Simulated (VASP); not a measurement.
Set up this calculation in VASP 6.6.1, as the native input.

| Property | Result |
| --- | --- |
| Task | single point |
| Functional | PBE |
| Potentials or basis | VASP PAW PBE potentials, release 64 (Cu) |
| Cutoff | 520 eV |
| k mesh | 20 × 20 × 12 |
| Occupations | gaussian, width 0.15 eV |
| Spin | no spin polarisation |
| Dipole correction | no |
| Further INCAR settings | ALGO = Fast; EDIFF = 1e-06; NBANDS = 18 |

The structure of Cu lies in POSCAR:

```
Cu
1.0
   -1.4732621048      1.4732621048      1.3819816208
    1.4732621048     -1.4732621048      1.3819816208
    2.9465242096      2.9465242096      0.0000000000
Cu
2
Direct
   -0.0582496893     -0.0582496893      0.0000000000
    0.5582496893      0.5582496893      0.5000000000
```

This cell differs from its parent crystal: atoms displaced along a vibrational mode.

One way to write it, as run:

INCAR

```
SYSTEM = Cu
  PREC = Accurate
  ENCUT = 520
  EDIFF = 1E-6
  ISMEAR = 0
  SIGMA = 0.15
  LREAL = .FALSE.
  LASPH = .TRUE.
  NELM = 100
  ALGO = Fast
  ISIF = 2
  LWAVE = .FALSE.
  LCHARG = .FALSE.
  GGA = PE
  NBANDS = 18
```

KPOINTS

```
Automatic mesh
0
G
  20 20 12
  0 0 0
```

Potentials or basis: VASP PAW PBE potentials, release 64 (Cu).

Command:

```sh
$ cat potpaw_PBE.64/Cu/POTCAR > POTCAR
$ mpirun -np 1 vasp_std > vasp.out
```

It gave:

The pressure is 4.1 GPa and the largest force is 0.892 eV/Å. The band gap on the k mesh is zero (bands 11 and 12 overlap by 6.32 eV).

Caveat: the cell differs from its parent crystal (atoms displaced along a vibrational mode); the cell stands under pressure.

It took 4 min on 1 thread of AMD EPYC 7R13 Processor (Zen 3) (shared host), peak memory 0.33 GiB.
